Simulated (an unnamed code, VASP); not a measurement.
## One calculation of Ga2SnO2, two programs

```
Ga Sn O
1.0
     3.20000    0.00000    0.00000
    -1.60000    2.77128    0.00000
     0.00000    0.00000    8.90000
Ga Sn O
2 1 2
Cartesian
  0.0000 0.0000 0.0000
  1.6000 0.9238 2.5810
  0.0000 1.8475 6.0520
  1.6000 0.9238 7.9210
  0.0000 1.8475 0.9790
```

Alike in both runs: task relaxation of cell and atoms; functional PBE; k mesh 4 × 4 × 2; occupations gaussian, width 0.15 eV; no spin polarisation.

|  | VASP | unnamed code |
| --- | --- | --- |
| version | VASP 6.6.1 | unnamed code |
| potentials or method | VASP PAW PBE potentials, release 64 (Ga_d, Sn_d, O) | scalar-relativistic, plane waves, PAW |
| plane-wave cutoff (eV) | 600 | 420 |
| valence electrons in the cell | 52 | 52 |

```tsv
	VASP	unnamed code	unnamed code less VASP
gap on the k mesh at the Fermi level, each at its own relaxed structure (eV)	none	none	-
relaxed volume (Å³/atom)	15.52	15.00	-0.522
relaxed length of the cell vector where the two differ most in proportion (Å)	9.520	9.006	-0.5141
```

A gap of «none» marks a metal or a gap that the smearing closes. One of these differences is far larger than is usual between the two programs; its cause wasn't traced.

The k mesh is coarse, so the values compare programs but aren't converged.

How long it took:

|  | VASP | unnamed code |
| --- | --- | --- |
| wall time | not given | 31 s |
| run on | 1 core | 1 thread |
| processor | Intel Xeon 8259CL | Intel Xeon Platinum 8259CL (Skylake/Cascade Lake) |
| launch command | `mpirun -np 1 vasp_std > vasp.out` | `dft run input.yaml --threads 1 --pin off --max-ram 2560MiB --backend cpu --events-out ev --progress --plain --runs-dir out` |

Each run was timed once on a shared host, so it is rough. The unnamed code's time covers its whole relaxation, of 12 steps. The unnamed code was a development build. These times show the scale of the cost.
